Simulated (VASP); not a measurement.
A run of VASP 6.6.1:

The input INCAR:

```
SYSTEM = CdSe
PREC     = Accurate       ! precision mode
ENCUT    = 500            ! plane-wave cutoff, eV
EDIFF    = 1E-6           ! SCF threshold, eV
ISMEAR   = 0              ! smearing method
SIGMA    = 0.02           ! smearing width, eV
LREAL    = .FALSE.        ! projectors in reciprocal space
LASPH    = .TRUE.         ! aspherical terms in the spheres
NELM     = 120            ! most SCF steps
ALGO     = Normal         ! electronic algorithm
ISIF     = 2              ! what is computed and relaxed
LWAVE    = .FALSE.        ! write WAVECAR
LCHARG   = .FALSE.        ! write CHGCAR
NBANDS   = 26             ! bands
GGA_COMPAT= .FALSE.
```

KPOINTS

```
regular mesh
0
G
  9 9 4
  0 0 0
```

Contents of POSCAR:

```
CdSe
1.0
    4.2475478497      0.0000000000      0.0000000000
   -2.1237739249      3.6784843417      0.0000000000
    0.0000000000      0.0000000000      6.9414465140
Cd Se
2 2
Direct
    0.6666666667      0.3333333333      0.5002594596
    0.3333333333      0.6666666667      1.0002594596
    0.6666666667      0.3333333333      0.8756005404
    0.3333333333      0.6666666667      0.3756005404
```

Potentials or basis: VASP PAW LDA potentials, release 64 (Cd, Se).

Run with:

```bash
$ cat potpaw_LDA.64/Cd/POTCAR potpaw_LDA.64/Se/POTCAR > POTCAR
$ mpirun -np 1 vasp_std > vasp.out
```

Hardware: 1 thread of Intel Xeon 8481C, with other jobs on the host.

Q: How long does it take, and how much memory?

A: It took 78 s on 1 thread of Intel Xeon 8481C (shared host), peak memory 0.24 GiB. Counts: scf iterations 13, k points 36.
